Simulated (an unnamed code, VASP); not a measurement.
# One calculation of Ti, two programs

POSCAR

```
Ti
1.0
    2.9357319200      0.0000000000      0.0000000000
   -1.4678659600      2.5424184200      0.0000000000
    0.0000000000      0.0000000000      4.6408561500
Ti
2
Direct
    0.3333333300      0.6666666700      0.2500000000
    0.6666666700      0.3333333300      0.7500000000
```

INCAR.step1

```
PREC     = Accurate       # precision mode
ENCUT    = 600            # plane-wave cutoff, eV
ISMEAR   = 0              # smearing method
SIGMA    = 0.1            # smearing width, eV
LREAL    = False          # projectors in reciprocal space
LASPH    = True           # aspherical terms in the spheres
NELM     = 80             # most SCF steps
GGA      = PE             # functional
ALGO     = Normal         # electronic algorithm
EDIFF    = 1E-4           # SCF threshold, eV
LWAVE    = True           # write WAVECAR
LCHARG   = False          # write CHGCAR
```

The input INCAR.step2:

```
PREC     = Accurate       # precision mode
ENCUT    = 600            # plane-wave cutoff, eV
EDIFF    = 1E-6           # SCF threshold, eV
ISMEAR   = 0              # smearing method
SIGMA    = 0.1            # smearing width, eV
LREAL    = False          # projectors in reciprocal space
LASPH    = True           # aspherical terms in the spheres
NELM     = 80             # most SCF steps
ALGO     = Normal         # electronic algorithm
ISIF     = 3              # what is computed and relaxed
LWAVE    = False          # write WAVECAR
LCHARG   = False          # write CHGCAR
METAGGA  = R2SCAN         # meta-GGA
LMIXTAU  = True         
IBRION   = 2              # ionic algorithm
NSW      = 100            # ionic steps
EDIFFG   = -0.002         # ionic threshold
ISTART   = 1
```

File KPOINTS:

```
regular mesh
0
Gamma
  18 18 10
```

Input for the unnamed code:

```yaml
crystal:
  lattice:
    - [2.93573192, 0.0, 0.0]
    - [-1.46786596, 2.54241842, 0.0]
    - [0.0, 0.0, 4.64085615]
  atoms:
    - { symbol: Ti, position: [0.33333333, 0.66666667, 0.25] }
    - { symbol: Ti, position: [0.66666667, 0.33333333, 0.75] }
basis:
  ecutwfc: 500
kpoints:
  mp_grid: { grid: [18, 18, 10] }
hamiltonian:
  xc: r2scan
  pseudopotentials: { kind: paw, paw: { folder: soft_1 } }
scf:
  occupations: { method: gaussian, width: 0.1 }
output:
  forces: true
  stress: true
  eigenvalues: true
relax:
  adjacent_minimum: "off"
  f_tol: 0.002
  max_steps: 80
  cell: { stress_tol: 0.02 }
```

Alike in both runs: task relaxation of cell and atoms; functional r2SCAN; k mesh 18 × 18 × 10; occupations gaussian, width 0.1 eV; no spin polarisation.

|  | VASP | unnamed code |
| --- | --- | --- |
| version | VASP 6.6.1 | unnamed code |
| potentials or method | VASP PAW PBE potentials, release 64 (Ti_sv) | scalar-relativistic, plane waves, PAW |
| plane-wave cutoff (eV) | 600 | 500 |
| valence electrons in the cell | 24 | 24 |

The unnamed code gave:

| Quantity | Value |
| --- | --- |
| gap on the k mesh at the Fermi level, each at its own relaxed structure (eV) | none |
| relaxed volume (Å³/atom) | 17.31 |
| relaxed length of the cell vector where the two differ most in proportion (Å) | 4.637 |

Task: Estimate VASP's values.

Result: gap on the k mesh at the Fermi level, each at its own relaxed structure (eV): none; relaxed volume (Å³/atom): 17.36; relaxed length of the cell vector where the two differ most in proportion (Å): 4.643.

VASP's potentials were made for PBE, not for r2SCAN. A gap of «none» marks a metal or a gap that the smearing closes.

How long it took:

- unnamed code: 18 s of wall time on 2 threads of an Intel Xeon at 2.3 GHz, started by `dft run input.yaml --threads 2 --pin off --max-ram 6144MiB --backend cpu --events-out ev --progress --plain --runs-dir out`.

Each time is that of a single run on a host shared with other jobs, which can slow it. The unnamed code's time covers its whole relaxation, of 4 steps. The unnamed code was a development build. These times show the scale of the cost.
